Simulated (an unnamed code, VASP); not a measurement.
One calculation of Cs4Sn2I11, two programs

```
Cs Sn I
1.0
     0.00000   -5.64128    5.64128
     0.00000    5.64128    5.64128
   -11.28257    0.00000    0.00000
Cs Sn I
4 2 11
Direct
  0.00000 0.50000 0.75029
  0.50000 0.00000 0.25525
  0.00000 0.50000 0.25525
  0.50000 0.00000 0.75029
  0.00000 0.00000 0.97598
  0.50000 0.50000 0.49625
  0.50000 0.50000 0.75240
  0.75565 0.24435 0.49574
  0.25230 0.74770 0.01357
  0.24435 0.75565 0.49574
  0.74770 0.25230 0.01357
  0.00000 0.00000 0.73155
  0.50000 0.50000 0.24308
  0.24435 0.24435 0.49574
  0.74770 0.74770 0.01357
  0.75565 0.75565 0.49574
  0.25230 0.25230 0.01357
```

Change from the starting cell: I vacancy (site e), charge +0, atoms relaxed at the host's cell.

Alike in both runs: functional LDA; k mesh 3 × 3 × 3; occupations gaussian, width 0.1 eV; no spin polarisation.

The unnamed code relaxed the structure, and its values are those at the end. VASP's run is a single point on that final structure, the one shown.

|  | VASP | unnamed code |
| --- | --- | --- |
| version | VASP 6.6.1 | unnamed code |
| potentials or method | VASP PAW LDA potentials, release 64 (Cs_sv, Sn_d, I) | scalar-relativistic, plane waves, PAW |
| plane-wave cutoff (eV) | 400 | 420 |
| valence electrons in the cell | 141 | 251 |

The unnamed code gave:

```
gap on the k mesh at the Fermi level (eV) : none
rms of the force components (eV/Å)        : 0.003
```

Q: What did VASP give for the same quantities?

A: gap on the k mesh at the Fermi level (eV): none; rms of the force components (eV/Å): 0.004.

LDA's correlation is that of Perdew and Zunger in VASP and of Perdew and Wang (1992) in the unnamed code. A gap of «none» marks a metal or a gap that the smearing closes. VASP's potentials hold 141 valence electrons a cell and the unnamed code's 251, so a difference there can come from the potentials and not from the codes.

Neither program's run includes spin-orbit coupling.

Time and hardware:

|  | unnamed code | VASP |
| --- | --- | --- |
| wall time | 43 s | not given |
| run on | 8 threads | 1 core |
| processor | Intel Xeon 6975P-C (Granite Rapids) | Intel Xeon Platinum 8259CL (Skylake/Cascade Lake) |
| launch command | `dft run input.yaml --threads 8 --pin off --max-ram 20480MiB --backend cpu --events-out ev --progress --plain --runs-dir out` | `mpirun -np 1 vasp_std > vasp.out` |

Each time is that of a single run on a host shared with other jobs, which can slow it. The unnamed code's time covers its whole relaxation, of 6 steps. The unnamed code was a development build.
